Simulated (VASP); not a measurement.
# Ba in VASP: a series of runs

The runs below take Ba through electric field gradients, with PBEsol.

Everything below comes from runs of VASP 6.6.1. Logs are shortened: lines on timing, memory, paths and dates and some standing lists are left out, and cuts for length are marked.

**1. The cell of the first run**

Symmetry: R-3m, No. 166, trigonal system. The conventional cell has a = 7.142 Å, b = 7.142 Å, c = 4.244 Å, α = 90.00°, β = 90.00°, γ = 120.00°. Ba (site symmetry -3m) has 14 Ba at 4.24 to 5.00 Å within 5.6 Å.

**2. Electric field gradients, PBEsol (equal xy, yz and zx shear strains of -2 %)**

INCAR reads:

```
PREC     = Accurate       # precision mode
ENCUT    = 400            # plane-wave cutoff, eV
EDIFF    = 1E-8           # SCF threshold, eV
ISMEAR   = -1             # smearing method
SIGMA    = 0.05           # smearing width, eV
LREAL    = False          # projectors in reciprocal space
LASPH    = True           # aspherical terms in the spheres
NELM     = 120            # most SCF steps
ALGO     = Normal         # electronic algorithm
ISIF     = 2              # what is computed and relaxed
LWAVE    = False          # write WAVECAR
LCHARG   = False          # write CHGCAR
GGA      = PS             # functional
LEFG     = True         
NBANDS   = 11             # bands
GGA_COMPAT= False
```

KPOINTS reads:

```
Automatic mesh
0
Gamma
  10 10 10
```

POSCAR reads:

```
Ba
1.0
   -2.5500000000      2.5000000000      2.5000000000
    2.5000000000     -2.5500000000      2.5000000000
    2.5000000000      2.5000000000     -2.5500000000
Ba
1
Direct
    0.0000000000      0.0000000000      0.0000000000
```

Potentials or basis: VASP PAW PBE potentials, release 64 (Ba_sv).

Launch:

```sh
cat potpaw_PBE.64/Ba_sv/POTCAR > POTCAR
mpirun -np 1 vasp_std > vasp.out
```

OUTCAR:

```text
PREC = Accurate
   ENCUT = 400
   EDIFF = 1E-8
   ISMEAR = -1
   LREAL = False
   LASPH = True
   NELM = 120
   ISIF = 2
   GGA = PS

 ion  position               nearest neighbor table
   1  0.000  0.000  0.000-

  LATTYP: Found a trigonal (rhomboedric) cell.
 ALAT       =     4.3591857038
 COS(alpha) =    -0.3420602552

  Lattice vectors:

 A1 = (  -2.5500000000,   2.5000000000,   2.5000000000)
 A2 = (   2.5000000000,  -2.5500000000,   2.5000000000)
 A3 = (   2.5000000000,   2.5000000000,  -2.5500000000)

Analysis of symmetry for initial positions (statically):
=====================================================================
 Subroutine PRICEL returns:
 Original cell was already a primitive cell.

 Routine SETGRP: Setting up the symmetry group for a
 trigonal (rhombohedral) supercell.

 Subroutine GETGRP returns: Found 12 space group operations
 (whereof 12 operations were pure point group operations)
 out of a pool of 12 trial point group operations.

The static configuration has the point symmetry D_3d.

Analysis of symmetry for dynamics (positions and initial velocities):
=====================================================================
 Subroutine PRICEL returns:
 Original cell was already a primitive cell.

 Routine SETGRP: Setting up the symmetry group for a
 trigonal (rhombohedral) supercell.

 Subroutine GETGRP returns: Found 12 space group operations
 (whereof 12 operations were pure point group operations)
 out of a pool of 12 trial point group operations.

The dynamic configuration has the point symmetry D_3d.

 Subroutine INISYM returns: Found 12 space group operations
 (whereof 12 operations are pure point group operations),
 and found     1 'primitive' translations

----------------------------------------------------------------------------------------

                                     Primitive cell

  volume of cell :      62.4811

  direct lattice vectors                    reciprocal lattice vectors
    -2.550000000  2.500000000  2.500000000     0.004041220  0.202061022  0.202061022
     2.500000000 -2.550000000  2.500000000     0.202061022  0.004041220  0.202061022
     2.500000000  2.500000000 -2.550000000     0.202061022  0.202061022  0.004041220

  length of vectors
     4.359185704  4.359185704  4.359185704     0.285786013  0.285786013  0.285786013

  position of ions in fractional coordinates (direct lattice)
     0.000000000  0.000000000  0.000000000

  ion indices of the primitive-cell ions
   primitive index   ion index
                 1           1

----------------------------------------------------------------------------------------

 KPOINTS: Automatic mesh

Automatic generation of k-mesh.
 Grid dimensions read from file:
 generate k-points for:   10   10   10

 Generating k-lattice:

  Cartesian coordinates                     Fractional coordinates (reciprocal lattice)
     0.000404122  0.020206102  0.020206102     0.100000000  0.000000000  0.000000000
     0.020206102  0.000404122  0.020206102     0.000000000  0.100000000  0.000000000
     0.020206102  0.020206102  0.000404122    -0.000000000 -0.000000000  0.100000000

  Length of vectors
     0.028578601  0.028578601  0.028578601

  Shift w.r.t. Gamma in fractional coordinates (k-lattice)
     0.000000000  0.000000000  0.000000000

 Subroutine IBZKPT returns following result:
 ===========================================

 Found    116 irreducible k-points:

 Following reciprocal coordinates:
            Coordinates               Weight
  0.000000  0.000000  0.000000      1.000000
  0.100000  0.000000  0.000000      6.000000
  0.200000  0.000000  0.000000      6.000000
  0.300000  0.000000  0.000000      6.000000
  0.400000  0.000000  0.000000      6.000000
  0.500000  0.000000  0.000000      3.000000
[... 16 lines left out ...]
  0.300000  0.300000  0.000000      6.000000
  0.400000  0.300000  0.000000     12.000000
 [... further k-points ...]
   k-points           NKPTS =    116   k-points in BZ     NKDIM =    116   number of bands    NBANDS=     11
   number of dos      NEDOS =    301   number of ions     NIONS =      1
   total plane-waves  NPLWV =  21952
   dimension x,y,z NGX =    28 NGY =   28 NGZ =   28
   dimension x,y,z NGXF=    56 NGYF=   56 NGZF=   56
   ions per type =               1
   NGX,Y,Z   is equivalent  to a cutoff of  10.68, 10.68, 10.68 a.u.
   NGXF,Y,Z  is equivalent  to a cutoff of  21.36, 21.36, 21.36 a.u.
 SYSTEM =  unknown system
   PREC   = accura    normal or accurate (medium, high low for compatibility)
   ISTART =      0    job   : 0-new  1-cont  2-samecut
   ICHARG =      2    charge: 1-file 2-atom 10-const
   ISPIN  =      1    spin polarized calculation?
   LNONCOLLINEAR =      F non collinear calculations
   LSORBIT =      F    spin-orbit coupling
   LASPH  =      T    aspherical Exc in radial PAW
   ENCUT  =  400.0 eV  29.40 Ry    5.42 a.u.   7.11  7.11  7.11*2*pi/ulx,y,z
   NELM   =    120;   NELMIN=  2; NELMDL= -5     # of ELM steps
   EDIFF  = 0.1E-07   stopping-criterion for ELM
   LREAL  =      F    real-space projection
   EDIFFG = 0.1E-06   stopping-criterion for IOM
   NSW    =      0    number of steps for IOM
   IBRION =     -1    ionic relax: 0-MD 1-quasi-New 2-CG
   NFREE  =      0    steps in history (QN), initial steepest desc. (CG)
   ISIF   =      2    stress and relaxation
   ISYM   =      2    0-nonsym 1-usesym 2-fastsym
   POTIM  = 0.5000    time-step for ionic-motion
   TEBEG  =    0.0;   TEEND  =   0.0 temperature during run
   PSTRESS=    0.0 pullay stress
   NELECT =      10.0000    total number of electrons
   NUPDOWN=      -1.0000    fix difference up-down
   EMIN   =  10.00;   EMAX   =-10.00  energy-range for DOS
   EFERMI =   0.00;   METHOD = LEGACY
   ISMEAR =    -1;   SIGMA  =   0.05  broadening in eV -4-tet -1-fermi 0-gaus
   EFERMI_NEDOS =   21; number of points for ismear=-14 and -15
   IALGO  =     38    algorithm
   IMIX   =      4    mixing-type and parameters
     AMIX     =   0.40;   BMIX     =  1.00
     AMIX_MAG =   1.60;   BMIX_MAG =  1.00
  volume/ion in A,a.u.               =      62.48       421.64
  Fermi-wavevector in a.u.,A,eV,Ry     =   0.888843  1.679670 10.749180  0.790042
  Thomas-Fermi vector in A             =   2.010326
   LORBIT       =      0    0 simple, 1 ext, 2 COOP (PROOUT), +10 PAW based schemes
   GGA     = PS    functional components
   LHFCALC =     F    Hartree Fock is set to
   AEXX    =    0.0000 exact exchange contribution
   IVDW    =     0    specifies the selected vdW correction
   LEPSILON=     F    determine dielectric tensor
   LRPA    =     F    only Hartree local field effects (RPA)
 non-spin polarized calculation
  energy-cutoff  :      400.00
  volume of cell :       62.48
 maximum number of plane-waves:      1156
   NGX = 15   NGY = 15   NGZ = 15

 number of electron      10.0000000 magnetization

 number of electron       9.9999998 magnetization

 Free energy of the ion-electron system (eV)
  ---------------------------------------------------
  ext. energy  EPLUGINS =         0.00000000
  ---------------------------------------------------
  free energy    TOTEN  =        -2.14406317 eV

  energy without entropy =       -2.13298561  energy(sigma->0) =       -2.13852439

 E-fermi :   1.5488     XC(G=0):  -7.5330

 val. band max:        1.5409820402   @ k =  -0.4000   0.4000   0.3000
 cond. band min:       1.5515573035   @ k =  -0.3000  -0.4000   0.1000
 fundamental gap:      0.0105752633
 Fermi energy:         1.5488320053

 k-point     1 :       0.0000    0.0000    0.0000
  band No.  band energies     occupation
      1     -27.2821      2.00000
      2     -12.2158      2.00000
      3     -12.2158      2.00000
      4     -12.1910      2.00000
      5      -1.2094      2.00000
      6       3.2320      0.00000
      7       3.4480      0.00000
      8       3.4480      0.00000
      9       4.8447      0.00000
     10       4.8447      0.00000
     11       8.3766      0.00000

 k-point     2 :       0.1000    0.0000    0.0000
  band No.  band energies     occupation
      1     -27.2774      2.00000
      2     -12.2527      2.00000
      3     -12.2221      2.00000
      4     -12.2157      2.00000
      5      -1.0164      2.00000
      6       3.2784      0.00000
      7       3.2902      0.00000
      8       3.5451      0.00000
      9       4.5644      0.00000
     10       4.8146      0.00000
     11       8.6309      0.00000

 k-point     3 :       0.2000    0.0000    0.0000
  band No.  band energies     occupation
      1     -27.2651      2.00000
      2     -12.3817      2.00000
      3     -12.2666      2.00000
      4     -12.2155      2.00000
      5      -0.4956      2.00000
      6       2.9381      0.00000
      7       2.9815      0.00000
      8       4.0932      0.00000
      9       4.4103      0.00000
     10       4.7999      0.00000
     11       9.0028      0.00000

 k-point     4 :       0.3000    0.0000    0.0000
  band No.  band energies     occupation
      1     -27.2499      2.00000
      2     -12.5370      2.00000
      3     -12.3173      2.00000
      4     -12.2153      2.00000
      5       0.1548      2.00000
      6       2.5832      0.00000
      7       2.6141      0.00000
      8       4.6150      0.00000
      9       4.9049      0.00000
     10       5.0117      0.00000
     11       8.4473      0.00000
[... 239 lines left out ...]
 k-point    22 :      -0.2000    0.2000    0.0000
  band No.  band energies     occupation
      1     -27.2676      2.00000
      2     -12.3825      2.00000
      3     -12.2601      2.00000
      4     -12.1984      2.00000
      5      -0.5260      2.00000
      6       2.8295      0.00000
      7       2.8962      0.00000
      8       4.1797      0.00000
      9       4.5940      0.00000
     10       4.8914      0.00000
     11       9.0346      0.00000

 k-point    23 :       0.3000    0.3000    0.0000
  band No.  band energies     occupation
      1     -27.2289      2.00000
      2     -12.6106      2.00000
      3     -12.4755      2.00000
      4     -12.2718      2.00000
      5       1.5587      0.90121
      6       1.9645      0.00049
      7       2.3340      0.00000
      8       4.9179      0.00000
      9       5.0874      0.00000
     10       6.5595      0.00000
     11       7.8266      0.00000

 k-point    24 :       0.4000    0.3000    0.0000
  band No.  band energies     occupation
      1     -27.2307      2.00000
      2     -12.5737      2.00000
      3     -12.4960      2.00000
      4     -12.2743      2.00000
      5       1.5253      1.23111
      6       2.0492      0.00009
      7       2.2749      0.00000
      8       4.8590      0.00000
      9       5.1910      0.00000
     10       6.5142      0.00000
     11       7.6731      0.00000

 [... further k-points ...]

------------------------ aborting loop because EDIFF is reached ----------------------------------------

  FORCE on cell =-STRESS in cart. coord.  units (eV):
  Direction    XX          YY          ZZ          XY          YZ          ZX
  --------------------------------------------------------------------------------------
  -------------------------------------------------------------------------------------
  Total       -0.2135861     -0.2135861     -0.2135861      0.0839988      0.0839988      0.0839988
  in kB       -5.4768990     -5.4768990     -5.4768990      2.1539454      2.1539454      2.1539454
  external PRESSURE =      -5.4768990 kB  Pullay stress =       0.0000000 kB

 VOLUME and BASIS-vectors are now :
 -----------------------------------------------------------------------------
  energy-cutoff  :      400.00
  volume of cell :       62.48
      direct lattice vectors                 reciprocal lattice vectors
    -2.550000000  2.500000000  2.500000000     0.004041220  0.202061022  0.202061022
     2.500000000 -2.550000000  2.500000000     0.202061022  0.004041220  0.202061022
     2.500000000  2.500000000 -2.550000000     0.202061022  0.202061022  0.004041220

 POSITION                                       TOTAL-FORCE (eV/Angst)
 -----------------------------------------------------------------------------------
      0.00000      0.00000      0.00000        -0.000000      0.000000     -0.000000
 -----------------------------------------------------------------------------------
    total drift:                               -0.000000     -0.000000      0.000000

  FREE ENERGIE OF THE ION-ELECTRON SYSTEM (eV)
  ---------------------------------------------------
  free  energy   TOTEN  =        -2.1440631728 eV

  energy  without entropy=       -2.1329856120  energy(sigma->0) =       -2.13852439

 Electric field gradients (V/A^2)
---------------------------------------------------------------------
 ion       V_xx      V_yy      V_zz      V_xy      V_xz      V_yz
---------------------------------------------------------------------
   1       0.000    -0.000     0.000     4.936     4.936     4.936
---------------------------------------------------------------------

 Electric field gradients after diagonalization (V/A^2)
 (convention: |V_zz| > |V_xx| > |V_yy|)
----------------------------------------------------------------------
 ion       V_xx      V_yy      V_zz     asymmetry (V_yy - V_xx)/ V_zz
----------------------------------------------------------------------
   1      -4.936    -4.936     9.872       0.000
----------------------------------------------------------------------

           NMR quadrupolar parameters

 Cq : quadrupolar parameter    Cq=e*Q*V_zz/h
 eta: asymmetry parameters     (V_yy - V_xx)/ V_zz
 Q  : nuclear electric quadrupole moment in mb (millibarn)
----------------------------------------------------------------------
 ion       Cq(MHz)       eta       Q (mb)
----------------------------------------------------------------------
   1       0.024       0.000       1.000
----------------------------------------------------------------------
```

It took 51 s on 1 thread of Intel Xeon 8481C, shared host; peak memory 0.19 GiB.

What came out:

```
Free energy                             : -2.1441 eV
Pressure                                : -0.5 GPa
Band gap on the k mesh                  : zero (bands 5 and 6 overlap by 0.87 eV)
Largest electric field gradient by atom : Ba +9.9 V/Å²
```

Stress tensor (GPa, compression positive):
```
-0.55  0.22  0.22
 0.22 -0.55  0.22
 0.22  0.22 -0.55
```

Levels at points of the mesh, in eV from the Fermi level:
```
           k point  band 3  band 4  band 5  band 6  band 7  band 8
(0.00, 0.00, 0.00)  -13.76  -13.74   -2.76    1.68    1.90    1.90
(0.50, 0.00, 0.00)  -13.92  -13.76   -0.88    0.70    1.36    3.17
(0.50, 0.50, 0.00)  -13.90  -13.75   -0.91    0.66    1.23    3.31
(0.50, 0.50, 0.50)  -14.07  -14.07   -0.53   -0.53    4.35    4.35
```

Electric field gradients, principal values (V/Å²):
```
atom   least  middle  greatest (by size)
1 Ba  -4.936  -4.936               9.872
```

Caveat: the cell differs from its parent crystal (equal xy, yz and zx shear strains of -2 %); without QUAD_EFG the Cq values of the log hold for a quadrupole moment of 1 mb, not for the nuclei; the PAW data sets were made with another functional, which shifts forces and pressure a little; spin-orbit coupling is left out, which moves the levels of the heavy elements.

[end of part 1 of 3]

The gap in the log of VASP goes by the Fermi energy; the results here count the filled bands.